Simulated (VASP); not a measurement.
# LiTi2H2 in VASP: a series of runs, part 2 of 2

VASP 6.6.1. Earlier steps stand in the parts before.

### 3 Single point, PBEsol

INCAR

```
SYSTEM = LiTi2H2
PREC     = Accurate       ! precision mode
ENCUT    = 650            ! plane-wave cutoff, eV
EDIFF    = 1E-6           ! SCF threshold, eV
ISMEAR   = -1             ! smearing method
SIGMA    = 0.1            ! smearing width, eV
LREAL    = .False.        ! projectors in reciprocal space
LASPH    = .True.         ! aspherical terms in the spheres
NELM     = 120            ! most SCF steps
ALGO     = Normal         ! electronic algorithm
ISIF     = 2              ! what is computed and relaxed
LWAVE    = .False.        ! write WAVECAR
LCHARG   = .False.        ! write CHGCAR
LDIPOL   = .True.       
IDIPOL   = 3            
DIPOL    = 0.5 0.5 0.476
GGA      = PS             ! functional
NBANDS   = 22             ! bands
GGA_COMPAT= .False.      
NELMDL   = -8
```

KPOINTS

```
regular mesh
0
Gamma
  7 7 1
  0 0 0
```

POSCAR

```
LiTi2H2
1.0
    2.9552780000      0.0000000000      0.0000000000
   -1.4776390000      2.5593458232      0.0000000000
    0.0000000000      0.0000000000     18.6194615740
Ti H Li
2 2 1
Direct
    0.0000000000      0.0000000000      0.3302995619
    0.6666666667      0.3333333333      0.4598937702
    0.3333333333      0.6666666667      0.3950966660
    0.0000000000      0.0000000000      0.5246908744
    0.0000000000      0.0000000000      0.6697004381
```

Potentials or basis: VASP PAW PBE potentials, release 64 (Ti_sv, H, Li_sv).

Command:

```bash
$ cat potpaw_PBE.64/Ti_sv/POTCAR potpaw_PBE.64/H/POTCAR potpaw_PBE.64/Li_sv/POTCAR > POTCAR
$ mpirun -np 1 vasp_std > vasp.out
```

OUTCAR:

```text
SYSTEM = LiTi2H2
   PREC = Accurate
   ENCUT = 650
   EDIFF = 1E-6
   ISMEAR = -1
   LREAL = .False.
   LASPH = .True.
   NELM = 120
   ISIF = 2
   GGA = PS
   NELMDL = -8

 ion  position               nearest neighbor table
   1  0.000  0.000  0.330-
   2  0.667  0.333  0.460-
   3  0.333  0.667  0.395-
   4  0.000  0.000  0.525-
   5  0.000  0.000  0.670-

  LATTYP: Found a hexagonal cell.
 ALAT       =     2.9552780000
 C/A-ratio  =     6.3004094958

  Lattice vectors:

 A1 = (   2.9552780000,   0.0000000000,   0.0000000000)
 A2 = (  -1.4776390000,   2.5593458232,   0.0000000000)
 A3 = (   0.0000000000,   0.0000000000,  18.6194615740)

Analysis of symmetry for initial positions (statically):
=====================================================================
 Subroutine PRICEL returns:
 Original cell was already a primitive cell.

 Routine SETGRP: Setting up the symmetry group for a
 hexagonal supercell.

 Subroutine GETGRP returns: Found  6 space group operations
 (whereof  6 operations were pure point group operations)
 out of a pool of 24 trial point group operations.

The static configuration has the point symmetry C_3v.

Analysis of symmetry for dynamics (positions and initial velocities):
=====================================================================
 Subroutine PRICEL returns:
 Original cell was already a primitive cell.

 Routine SETGRP: Setting up the symmetry group for a
 hexagonal supercell.

 Subroutine GETGRP returns: Found  6 space group operations
 (whereof  6 operations were pure point group operations)
 out of a pool of 24 trial point group operations.

The dynamic configuration has the point symmetry C_3v.

 Subroutine INISYM returns: Found  6 space group operations
[... 108 lines left out ...]
  Fermi-wavevector in a.u.,A,eV,Ry     =   0.966739  1.826872 12.715798  0.934585
  Thomas-Fermi vector in A             =   2.096566
   LORBIT       =      0    0 simple, 1 ext, 2 COOP (PROOUT), +10 PAW based schemes
   GGA     = PS    functional components
   LHFCALC =     F    Hartree Fock is set to
   AEXX    =    0.0000 exact exchange contribution
   IVDW    =     0    specifies the selected vdW correction
   LEPSILON=     F    determine dielectric tensor
   LRPA    =     F    only Hartree local field effects (RPA)
 non-spin polarized calculation
  energy-cutoff  :      650.00
  volume of cell :      140.83
 maximum number of plane-waves:      5336
 NGX is ok and might be reduce to    28

 dipolmoment           0.000000      0.000000      0.011507 electrons x Angstroem

 number of electron      29.0000000 magnetization

 dipolmoment           0.000000      0.000000     -0.030447 electrons x Angstroem

 Free energy of the ion-electron system (eV)
  ---------------------------------------------------
  ext. energy  EPLUGINS =         0.00000000
  ---------------------------------------------------
  free energy    TOTEN  =       -24.70883836 eV

  energy without entropy =      -24.49463088  energy(sigma->0) =      -24.60173462

 E-fermi :   0.1069     XC(G=0):  -5.4436

 val. band max:        0.1050251491   @ k =   0.4286   0.1429   0.0000
 cond. band min:       0.1234832277   @ k =   0.2857   0.2857   0.0000
 fundamental gap:      0.0184580785
 Fermi energy:         0.1069130960

 k-point     1 :       0.0000    0.0000    0.0000
  band No.  band energies     occupation
      1     -56.6640      2.00000
      2     -56.6089      2.00000
      3     -46.5399      2.00000
      4     -33.2181      2.00000
      5     -32.9089      2.00000
      6     -32.7419      2.00000
[... 189 lines left out ...]
     21       3.4766      0.00000
     22       4.0606      0.00000

------------------------ aborting loop because EDIFF is reached ----------------------------------------

 vacuum level on the upper side and lower side of the slab       (xc-potential included)        -0.829        -0.026

  FORCE on cell =-STRESS in cart. coord.  units (eV):
  Direction    XX          YY          ZZ          XY          YZ          ZX
  --------------------------------------------------------------------------------------
  -------------------------------------------------------------------------------------
  Total       -2.8998031     -2.8998031     -2.5674906     -0.0000000      0.0000000      0.0000000
  in kB      -32.9901780    -32.9901780    -29.2095602     -0.0000000      0.0000000      0.0000000
  external PRESSURE =     -31.7299721 kB  Pullay stress =       0.0000000 kB

 VOLUME and BASIS-vectors are now :
 -----------------------------------------------------------------------------
  energy-cutoff  :      650.00
  volume of cell :      140.83
      direct lattice vectors                 reciprocal lattice vectors
     2.955278000  0.000000000  0.000000000     0.338377642  0.195362422  0.000000000
    -1.477639000  2.559345823  0.000000000     0.000000000  0.390724845  0.000000000
     0.000000000  0.000000000 18.619461574     0.000000000  0.000000000  0.053707246

 POSITION                                       TOTAL-FORCE (eV/Angst)
 -----------------------------------------------------------------------------------
      0.00000      0.00000      6.15000         0.000000     -0.000000      0.208240
      1.47764      0.85312      8.56297        -0.000000     -0.000000      0.551555
     -0.00000      1.70623      7.35649         0.000000     -0.000000      0.185808
      0.00000      0.00000      9.76946         0.000000     -0.000000     -0.705733
      0.00000      0.00000     12.46946         0.000000      0.000000     -0.239869
 -----------------------------------------------------------------------------------
    total drift:                               -0.000000      0.000000      0.000322

  FREE ENERGIE OF THE ION-ELECTRON SYSTEM (eV)
  ---------------------------------------------------
  free  energy   TOTEN  =       -24.7088383643 eV

  energy  without entropy=      -24.4946308818  energy(sigma->0) =      -24.60173462

 vacuum level on the upper side and lower side of the slab         3.428         4.256
```

OSZICAR:

```text
N       E                     dE             d eps       ncg     rms          rms(c)
DAV:   1     0.304538869595E+03    0.30454E+03   -0.16176E+04   392   0.143E+03
DAV:   2     0.119935099280E+02   -0.29255E+03   -0.28553E+03   352   0.424E+02
DAV:   3    -0.217669668708E+02   -0.33760E+02   -0.32603E+02   630   0.120E+02
[... 18 lines left out ...]
DAV:  22    -0.247087126885E+02   -0.25220E-03   -0.45770E-05   388   0.232E-02    0.589E-03
DAV:  23    -0.247088151772E+02   -0.10249E-03   -0.17937E-05   392   0.136E-02    0.394E-03
DAV:  24    -0.247088288467E+02   -0.13669E-04   -0.21594E-06   328   0.116E-02    0.222E-03
DAV:  25    -0.247088374583E+02   -0.86116E-05   -0.19204E-06   310   0.681E-03    0.196E-03
DAV:  26    -0.247088383643E+02   -0.90597E-06   -0.47975E-07   256   0.364E-03
   1 F= -.24708838E+02 E0= -.24601735E+02  d E =-.214207E+00
```

stdout:

```text
POSCAR found type information on POSCAR TiH Li
 POSCAR found :  3 types and       5 ions
 scaLAPACK will be used
 -----------------------------------------------------------------------------
|                                                                             |
|                                                                             |
|     You enforced a specific xc type in the INCAR file but a different       |
|     I HOPE YOU KNOW WHAT YOU ARE DOING!                                     |
|                                                                             |
 -----------------------------------------------------------------------------

 LDA part: xc-table for (Slater+PW92), standard interpolation
 POSCAR, INCAR and KPOINTS ok, starting setup
 FFT: planning ... GRIDC
 FFT: planning ... GRID_SOFT
 FFT: planning ... GRID
 WAVECAR not read
 entering main loop
```

Wall time 97 s (1 thread of Intel Xeon 8481C, shared host); peak memory 0.36 GiB.

Results:

```
Free energy            : -24.7088 eV
Largest force          : 0.706 eV/Å
Band gap on the k mesh : zero (an odd number of electrons rules out a gap without spin polarisation)
```

Forces on the atoms (eV/Å):
```
Ti   0.000  0.000  0.208
Ti   0.000  0.000  0.552
H    0.000  0.000  0.186
H    0.000  0.000 -0.706
Li   0.000  0.000 -0.240
```

Caveat: the PAW data sets were made with another functional, which shifts forces and pressure a little.
